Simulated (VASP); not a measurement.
RbCl: single point with PBE

The system is RbCl.

```
Rb Cl
1.0
     0.00000    3.27400    3.27400
     3.27400    0.00000    3.27400
     3.27400    3.27400    0.00000
Rb Cl
1 1
Cartesian
  0.0000 0.0000 0.0000
  3.2740 3.2740 3.2740
```

```json
{
  "Program": "VASP 6.6.1",
  "Task": "single point",
  "Functional": "PBE",
  "Potentials or basis": "VASP PAW PBE potentials, release 64 (Rb_sv, Cl)",
  "Cutoff": "500 eV",
  "k mesh": "4 × 4 × 4",
  "Occupations": "fermi-dirac, width 0.03 eV",
  "Spin": "no spin polarisation"
}
```

```
Pressure               : 1.2 GPa
Band gap on the k mesh : 5.05 eV
```

Levels at points of the mesh, in eV from the valence-band top:
```tsv
k point	band 6	band 7	band 8	band 9	band 10	band 11
(0.00, 0.00, 0.00)	0.00	0.00	0.00	5.05	8.00	8.00
(0.50, 0.00, 0.00)	-0.88	-0.35	-0.35	7.80	8.03	10.21
(0.50, 0.50, 0.00)	-0.32	-0.10	-0.10	6.20	8.14	9.80
```

Wall time 14 s on 1 thread of AMD EPYC 7R43 64-Core Processor (Zen 3), on a shared host, peak memory 0.16 GiB.
